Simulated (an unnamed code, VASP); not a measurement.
CuO in VASP and in the unnamed code

```
Cu O
1.0
     2.34465   -1.71340    0.00000
     2.34465    1.71340    0.00000
    -0.86055    0.00000    5.05944
Cu O
2 2
Direct
  0.00320 0.49680 0.00000
  0.49680 0.00320 0.50000
  0.57140 0.40560 0.25370
  0.40560 0.57140 0.75370
```

Alike in both runs: functional PBE; k mesh 10 × 10 × 5; occupations fermi-dirac, width 0.05 eV; no spin polarisation; Hubbard terms Cu d U = 2.0 eV.

|  | VASP | unnamed code |
| --- | --- | --- |
| version | VASP 6.6.1 | unnamed code |
| potentials or method | VASP PAW PBE potentials, release 64 (Cu, O) | unnamed-code PAW |
| plane-wave cutoff (eV) | 520 | 420 |
| valence electrons in the cell | 34 | 50 |
| task | single point | band structure |

```tsv
	VASP	unnamed code	unnamed code less VASP
gap on the k mesh at the Fermi level (eV)	none	none	-
pressure (GPa)	4.9	6.5	+1.67
traceless stress, the component that is largest in VASP (GPa)	-1.56	-1.91	-0.352
rms of the force components (eV/Å)	0.427	0.444	+0.0173
```

The programs project onto different local orbitals, so the same U acts differently, and such runs can settle in different states. Atom by atom the forces differ by 0.017 eV/Å (rms over components). A gap of «none» marks a metal or a gap that the smearing closes. VASP's potentials hold 34 valence electrons a cell and the unnamed code's 50, so a difference there can come from the potentials and not from the codes.

Run times:

|  | VASP | unnamed code |
| --- | --- | --- |
| wall time | not given | 20 s |
| run on | 1 core | 2 threads |
| processor | Intel Xeon 6975P-C (Granite Rapids) | Arm Neoverse V1 |
| launch command | `mpirun -np 1 vasp_std > vasp.out` | `dft run input.yaml --threads 2 --pin off --max-ram 5632MiB --backend cpu --events-out ev --progress --plain --runs-dir out` |

Each time is that of a single run on a host shared with other jobs, which can slow it. A time includes anything else that the run computed. The unnamed code was a development build.
